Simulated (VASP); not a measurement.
Here is a VASP 6.6.1 calculation.

The input INCAR:

```
PREC = Accurate
ENCUT = 500
EDIFF = 1E-6
ISMEAR = 0
SIGMA = 0.15
LREAL = F
LASPH = T
NELM = 120
ALGO = Normal
ISIF = 2
LWAVE = F
LCHARG = T
GGA = PE
LELF = T
LVHAR = T
NBANDS = 31
GGA_COMPAT = F
```

Contents of KPOINTS:

```
Automatic mesh
0
Gamma
  4 4 2
```

POSCAR

```
Nb2SnSe
1.0
    3.2325138691      0.0000000000      0.0000000000
    0.0000000000      3.2325138691      0.0000000000
    0.0000000000      0.0000000000      7.0838843630
Nb Sn Se
2 1 1
Direct
    0.0000000000      0.0000000000      0.7226247318
    0.0000000000      0.0000000000      0.2773752682
    0.5000000000      0.5000000000      0.0000000000
    0.5000000000      0.5000000000      0.5000000000
```

Potentials or basis: VASP PAW PBE potentials, release 64 (Nb_sv, Sn_d, Se).

Launch:

```console
$ cat potpaw_PBE.64/Nb_sv/POTCAR potpaw_PBE.64/Sn_d/POTCAR potpaw_PBE.64/Se/POTCAR > POTCAR
$ mpirun -np 1 vasp_std > vasp.out
```

Q: Estimate the band gap on the k mesh.

A: Zero (bands 23 and 24 overlap by 1.49 eV).

Q: Estimate the pressure.

A: -0.3 GPa.

Q: Estimate the largest force.

A: 0.018 eV/Å.

Stress tensor (GPa, compression positive):
```
-0.21  0.00  0.00
 0.00 -0.21  0.00
 0.00  0.00 -0.35
```

Caveat: the k points lie up to 0.49 Å⁻¹ apart, too coarse for converged energies and pressures of a metal; spin-orbit coupling is left out, which moves the levels of the heavy elements.

Time and hardware: the PBE single point behind this (4 atoms in its input) needed 44 s (wall time) on one MPI rank of Intel Xeon 8259CL. The host was shared with other jobs.
